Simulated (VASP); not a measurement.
Mg4TlF3, 8 atoms in the cell. Symmetry: Pm-3m, No. 221, cubic system. Conventional cell: a = 4.791 Å, b = 4.791 Å, c = 4.791 Å, α = 90.00°, β = 90.00°, γ = 90.00°. Mg (site symmetry 4/mmm) has 2 Tl at 2.40 Å and 4 F at 2.40 Å within 3.2 Å. Mg (site symmetry m-3m) has 6 F at 2.40 Å within 3.2 Å. Within 3.2 Å of Tl (site symmetry m-3m) lie 6 Mg at 2.40 Å. Within 3.2 Å of F (site symmetry 4/mmm) lie 6 Mg at 2.40 Å. The cell was generated, and may not be a known phase.

```yaml
Program: VASP 6.6.1
Task: single point
Functional: PBE
Potentials_or_basis: VASP PAW PBE potentials, release 64 (Mg, Tl_d, F)
Cutoff: 600 eV
k_mesh: 4 × 4 × 4
Occupations: gaussian, width 0.1 eV
Spin: no spin polarisation
Dipole_correction: no
Further_INCAR_settings: ALGO = Normal; EDIFF = 1e-06; NBANDS = 31
```

Potentials or basis: VASP PAW PBE potentials, release 64 (Mg, Tl_d, F).

Launch:

```console
$ cat potpaw_PBE.64/Mg/POTCAR potpaw_PBE.64/Tl_d/POTCAR potpaw_PBE.64/F/POTCAR > POTCAR
$ mpirun -np 1 vasp_std > vasp.out
```

Hardware: 1 thread of Intel Xeon 8481C (shared host).

Q: Estimate the wall time of this run.

A: Run time: 64 s on 1 thread of Intel Xeon 8481C, on a shared host, peak memory 0.26 GiB. Counts: scf iterations 14, k points 10.
